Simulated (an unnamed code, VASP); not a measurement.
Au in VASP and in the unnamed code

INCAR

```
PREC = Accurate
ENCUT = 600
EDIFF = 1E-6
ISMEAR = -1
SIGMA = 0.15
LREAL = False
LASPH = True
NELM = 100
ALGO = Fast
ISIF = 3
LWAVE = False
LCHARG = False
IBRION = 2
NSW = 80
EDIFFG = -0.001
```

KPOINTS

```
regular mesh
0
Gamma
  16 16 16
```

POSCAR

```
Au
1.0
    0.0000000000      2.0238282766      2.0238282766
    2.0238282766      0.0000000000      2.0238282766
    2.0238282766      2.0238282766      0.0000000000
Au
1
Direct
    0.0000000000      0.0000000000      0.0000000000
```

Input for the unnamed code:

```yaml
crystal:
  lattice:
    - [0.0, 2.0238282766, 2.0238282766]
    - [2.0238282766, 0.0, 2.0238282766]
    - [2.0238282766, 2.0238282766, 0.0]
  atoms:
    - { symbol: Au, position: [0.0, 0.0, 0.0] }
basis:
  ecutwfc: 600.0
kpoints:
  mp_grid: { grid: [16, 16, 16] }
hamiltonian:
  xc: lda
  pseudopotentials: { kind: paw, paw: { folder: soft_1 } }
scf:
  occupations: { method: fermi_dirac, width: 0.15 }
output:
  forces: true
  stress: true
  eigenvalues: true
relax:
  adjacent_minimum: "off"
  f_tol: 0.001
  max_steps: 60
  cell: { stress_tol: 0.01 }
```

Alike in both runs: task relaxation of cell and atoms; functional LDA; k mesh 16 × 16 × 16; occupations fermi-dirac, width 0.15 eV; no spin polarisation.

|  | VASP | unnamed code |
| --- | --- | --- |
| version | VASP 6.6.1 | unnamed code |
| potentials or method | VASP PAW LDA potentials, release 64 (Au), cutoff 600 eV | scalar-relativistic, plane waves, PAW |
| valence electrons in the cell | 11 | 19 |

```csv
,VASP,unnamed code,unnamed code less VASP
"gap on the k mesh at the Fermi level, each at its own relaxed structure (eV)",none,none,-
relaxed volume (Å³/atom),16.64,16.58,-0.051
relaxed cell length with the largest relative difference (Å),2.865,2.862,-0.0029
```

LDA's correlation is that of Perdew and Zunger in VASP and of Perdew and Wang (1992) in the unnamed code. A gap of «none» marks a metal or a gap that the smearing closes. VASP's potentials hold 11 valence electrons a cell and the unnamed code's 19, so a difference there can come from the potentials and not from the codes.

Spin-orbit coupling is off throughout.

Time and hardware:

|  | VASP | unnamed code |
| --- | --- | --- |
| wall time | not given | 3.3 s |
| run on | 1 core | 4 threads |
| processor | AMD EPYC 7R13 (Zen 3) | Arm Neoverse V1 |
| launch command | `mpirun -np 1 vasp_std > vasp.out` | `dft run input.yaml --threads 4 --pin off --max-ram 10240MiB --backend cpu --events-out ev --progress --plain --runs-dir out` |

Each time is that of a single run on a shared host, so it is rough. The unnamed code's time covers its whole relaxation, of 4 steps. The unnamed code was a development build. These times show the scale of the cost.
